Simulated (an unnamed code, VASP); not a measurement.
**One calculation of Al3BSb2, two programs**

Contents of INCAR:

```
SYSTEM = Al3BSb2
ALGO = Normal
EDIFF = 1E-6
EDIFFG = -0.01
ENCUT = 600
GGA = PE
IBRION = 2
ISIF = 3
ISMEAR = 0
LASPH = .True.
LCHARG = .False.
LREAL = .False.
LWAVE = .False.
NELM = 80
NSW = 100
PREC = Accurate
SIGMA = 0.1
```

Contents of KPOINTS:

```
k-points
0
Gamma
  12 12 4
  0 0 0
```

POSCAR

```
Al3BSb2
1.0
    3.4819641077      0.0000000000      0.0000000000
   -1.7409820539      3.0154693724      0.0000000000
    0.0000000000      0.0000000000     10.7831484356
Al B Sb
3 1 2
Direct
    0.3333333333      0.6666666667      0.0875260186
    0.6666666667      0.3333333333      0.9124739814
    0.0000000000      0.0000000000      0.5000000000
    0.0000000000      0.0000000000      0.0000000000
    0.6666666667      0.3333333333      0.3066707559
    0.3333333333      0.6666666667      0.6933292441
```

Input for the unnamed code:

```yaml
crystal:
  lattice:
    - [3.4819641077, 0.0, 0.0]
    - [-1.7409820539, 3.0154693724, 0.0]
    - [0.0, 0.0, 10.7831484356]
  atoms:
    - { symbol: Al, position: [0.3333333333, 0.6666666667, 0.0875260186] }
    - { symbol: Al, position: [0.6666666667, 0.3333333333, 0.9124739814] }
    - { symbol: Al, position: [0.0, 0.0, 0.5] }
    - { symbol: B, position: [0.0, 0.0, 0.0] }
    - { symbol: Sb, position: [0.6666666667, 0.3333333333, 0.3066707559] }
    - { symbol: Sb, position: [0.3333333333, 0.6666666667, 0.6933292441] }
basis:
  ecutwfc: 420
kpoints:
  mp_grid: { grid: [12, 12, 4] }
hamiltonian:
  xc: pbe
scf:
  occupations: { method: gaussian, width: 0.1 }
output:
  forces: true
  stress: true
  eigenvalues: true
  write_density: true
  write_potential: true
  elf: true
  volumetric_format: npy
relax:
  adjacent_minimum: "off"
  f_tol: 0.01
  max_steps: 80
  cell: { stress_tol: 0.05 }
```

Alike in both runs: task relaxation of cell and atoms; functional PBE; k mesh 12 × 12 × 4; occupations gaussian, width 0.1 eV; no spin polarisation.

|  | VASP | unnamed code |
| --- | --- | --- |
| version | VASP 6.6.1 | unnamed code |
| potentials or method | VASP PAW PBE potentials, release 64 (Al, B, Sb) | scalar-relativistic, plane waves, PAW |
| plane-wave cutoff (eV) | 600 | 420 |
| valence electrons in the cell | 22 | 42 |

|  | VASP | unnamed code | unnamed code less VASP |
| --- | --- | --- | --- |
| gap on the k mesh at the Fermi level, each at its own relaxed structure (eV) | none | none | - |
| relaxed volume (Å³/atom) | 19.06 | 19.06 | -0.002 |
| relaxed length of the cell vector where the two differ most in proportion (Å) | 10.828 | 10.822 | -0.0057 |

A gap of «none» marks a metal or a gap that the smearing closes. VASP's potentials hold 22 valence electrons a cell and the unnamed code's 42, so a difference there can come from the potentials and not from the codes.

Neither program's run includes spin-orbit coupling.

Time and hardware:

- unnamed code: 20 s of wall time on 1 thread of an AMD EPYC 9R45 (Zen 5), started by `dft run input.yaml --threads 1 --pin off --max-ram 2560MiB --backend cpu --events-out ev --progress --plain --runs-dir out`.

Each run was timed once on a shared host, so it is rough. The unnamed code's time covers its whole relaxation, of 5 steps. The unnamed code was a development build. These times show the scale of the cost.
